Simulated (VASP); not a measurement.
A run of VASP 6.6.1 is set up as follows.

Contents of INCAR:

```
SYSTEM = BeCl
PREC = Accurate
ENCUT = 600
EDIFF = 1E-6
ISMEAR = 0
SIGMA = 0.1
LREAL = .False.
LASPH = .True.
NELM = 120
ALGO = Normal
ISIF = 2
LWAVE = .False.
LCHARG = .True.
GGA = PE
LELF = .True.
LVHAR = .True.
NBANDS = 12
GGA_COMPAT = .False.
```

Contents of KPOINTS:

```
regular mesh
0
Gamma
  6 6 4
  0 0 0
```

File POSCAR:

```
BeCl
1.0
    3.1109418900      0.0000000000      0.0000000000
    0.0000000000      3.1109418900      0.0000000000
    0.0000000000      0.0000000000      3.9028145200
Be Cl
1 1
Direct
    0.0000000000      0.0000000000      0.0000000000
    0.5000000000      0.5000000000      0.5000000000
```

Potentials or basis: VASP PAW PBE potentials, release 64 (Be, Cl).

Run with:

```console
$ cat potpaw_PBE.64/Be/POTCAR potpaw_PBE.64/Cl/POTCAR > POTCAR
$ mpirun -np 1 vasp_std > vasp.out
```

(1) Estimate the pressure.

(2) Estimate the band gap on the k mesh.

## Answers

(1) -4.7 GPa.

(2) zero (an odd number of electrons rules out a gap without spin polarisation).

Caveat: the k points lie up to 0.40 Å⁻¹ apart, too coarse for converged energies and pressures of a metal; an odd number of electrons without spin polarisation forces a metal; a magnetic or distorted state may lie lower.

The PBE single point behind this (2 atoms in its input) took 12 s of wall time on one MPI rank of Intel Xeon (Emerald Rapids). The host was shared with other jobs, which can slow a run.
